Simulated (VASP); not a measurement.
Input of a VASP 6.6.1 run:

INCAR

```
SYSTEM = Mg2BeS3
PREC = Accurate
ENCUT = 600
EDIFF = 1E-6
ISMEAR = 0
SIGMA = 0.15
LREAL = .False.
LASPH = .True.
NELM = 120
ALGO = Normal
ISIF = 2
LWAVE = .False.
LCHARG = .True.
GGA = PE
LELF = .True.
LVHAR = .True.
NBANDS = 21
GGA_COMPAT = .False.
```

The input KPOINTS:

```
regular mesh
0
Gamma
  3 3 2
  0 0 0
```

POSCAR

```
Mg2BeS3
1.0
    4.6663428951      0.0000000000      0.0000000000
    0.0000000000      4.6663428951      0.0000000000
    0.0000000000      0.0000000000      9.6797823604
Mg Be S
2 1 3
Direct
    0.5000000000      0.5000000000      0.2561901940
    0.5000000000      0.5000000000      0.7438098060
    0.5000000000      0.5000000000      0.0000000000
    0.0000000000      0.5000000000      0.5000000000
    0.5000000000      0.0000000000      0.5000000000
    0.5000000000      0.5000000000      0.5000000000
```

Potentials or basis: VASP PAW PBE potentials, release 64 (Mg, Be, S).

Command:

```bash
$ cat potpaw_PBE.64/Mg/POTCAR potpaw_PBE.64/Be/POTCAR potpaw_PBE.64/S/POTCAR > POTCAR
$ mpirun -np 1 vasp_std > vasp.out
```

Predict the largest force.

0.043 eV/Å.

Estimate the band gap on the k mesh.

0.10 eV (least direct gap 0.40 eV).

Estimate the pressure.

0.3 GPa.

Forces on the atoms (eV/Å):
```
Mg   0.000  0.000 -0.043
Mg   0.000  0.000  0.043
Be   0.000  0.000  0.000
S    0.000  0.000  0.000
S    0.000  0.000  0.000
S    0.000  0.000  0.000
```

Caveat: the k points lie up to 0.45 Å⁻¹ apart; semilocal functionals underestimate gaps, and a narrow one can read as zero. A k mesh can miss the band edges.

Time and hardware: the PBE single point behind this (6 atoms in its input) took 37 s of wall time on one MPI rank of Intel Xeon 8481C. The host was shared with other jobs.
